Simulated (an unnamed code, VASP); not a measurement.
# Hf in VASP and in the unnamed code

```
Hf
1.0
     3.20461    0.00000    0.00000
    -1.60231    2.77528    0.00000
     0.00000    0.00000   27.67118
Hf
6
Direct
  0.66667 0.33333 0.27499
  0.33333 0.66667 0.36064
  0.66667 0.33333 0.45505
  0.33333 0.66667 0.54495
  0.66667 0.33333 0.63936
  0.33333 0.66667 0.72501
```

Alike in both runs: functional PBE; k mesh 12 × 12 × 1; occupations gaussian, width 0.1 eV; no spin polarisation.

The unnamed code relaxed the structure, and its values are those at the end. VASP's run is a single point on that final structure, the one shown.

|  | VASP | unnamed code |
| --- | --- | --- |
| version | VASP 6.6.1 | unnamed code |
| potentials or method | VASP PAW PBE potentials, release 64 (Hf_pv) | scalar-relativistic, plane waves, PAW |
| plane-wave cutoff (eV) | 520 | 420 |
| valence electrons in the cell | 60 | 156 |

|  | VASP | unnamed code | unnamed code less VASP |
| --- | --- | --- | --- |
| gap on the k mesh at the Fermi level (eV) | none | none | - |
| rms of the force components (eV/Å) | 0.019 | 0.001 | -0.0178 |

A gap of «none» marks a metal or a gap that the smearing closes. VASP's potentials hold 60 valence electrons a cell and the unnamed code's 156, so a difference there can come from the potentials and not from the codes. The unnamed code's warnings: xc potential rough in thin density.

Spin-orbit coupling is off throughout.

How long it took:

|  | VASP | unnamed code |
| --- | --- | --- |
| wall time | not given | 72 s |
| run on | 1 core | 4 threads |
| processor | Intel Xeon Platinum 8559C (Emerald Rapids) | Arm Neoverse V2 |
| launch command | `mpirun -np 1 vasp_std > vasp.out` | `dft run input.yaml --threads 4 --pin off --max-ram 8192MiB --backend cpu --events-out ev --progress --plain --runs-dir out` |

Each run was timed once on a host shared with other jobs, which can slow it. The unnamed code's time covers its whole relaxation, of 5 steps. The unnamed code was a development build.
